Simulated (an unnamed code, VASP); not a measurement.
## SrTi2O4 in VASP and in the unnamed code

```
CELL_PARAMETERS angstrom
0.00000 4.52337 4.52337
4.52337 0.00000 4.52337
4.52337 4.52337 0.00000
ATOMIC_POSITIONS crystal
Sr 0.25000 0.25000 0.25000
Sr 0.00000 0.00000 0.00000
Ti 0.62500 0.62500 0.12500
Ti 0.12500 0.62500 0.62500
Ti 0.62500 0.12500 0.62500
Ti 0.62500 0.62500 0.62500
O 0.39621 0.39621 0.39621
O 0.39621 0.81137 0.39621
O 0.81137 0.39621 0.39621
O 0.85379 0.85379 0.43863
O 0.39621 0.39621 0.81137
O 0.85379 0.43863 0.85379
O 0.43863 0.85379 0.85379
O 0.85379 0.85379 0.85379
```

Alike in both runs: functional PBE; k mesh 6 × 6 × 6; occupations gaussian, width 0.1 eV; collinear spin.

The unnamed code relaxed the structure, and its values are those at the end. VASP's run is a single point on that final structure, the one shown.

```csv
,VASP,unnamed code
version,VASP 6.6.1,unnamed code
potentials or method,"VASP PAW PBE potentials, release 64 (Sr_sv, Ti_sv, O)","scalar-relativistic, plane waves, PAW"
plane-wave cutoff (eV),520,420
valence electrons in the cell,116,116
```

The unnamed code gave:

```
pressure (GPa)                                                : 0.0
rms of the force components (eV/Å)                            : 0.000
net moment per atom (μB)                                      : 0.02
size of the moment on the site where the two differ most (μB) : 0.05
```

Which values does VASP return?

Pressure (GPa): 0.7; rms of the force components (eV/Å): 0.016; net moment per atom (μB): 0.00; size of the moment on the site where the two differ most (μB): 0.00.

Site moments also hang on the region over which each program counts them.

Time and hardware:

- unnamed code: 107 s of wall time on 1 thread of an Intel Xeon 6975P-C (Granite Rapids), started by `dft run input.yaml --threads 1 --pin off --max-ram 2560MiB --backend cpu --events-out ev --progress --plain --runs-dir out`.

Each time is that of a single run on a shared host, so it is rough. The unnamed code's time covers its whole relaxation, of 4 steps. The unnamed code was a development build. These times show the scale of the cost.
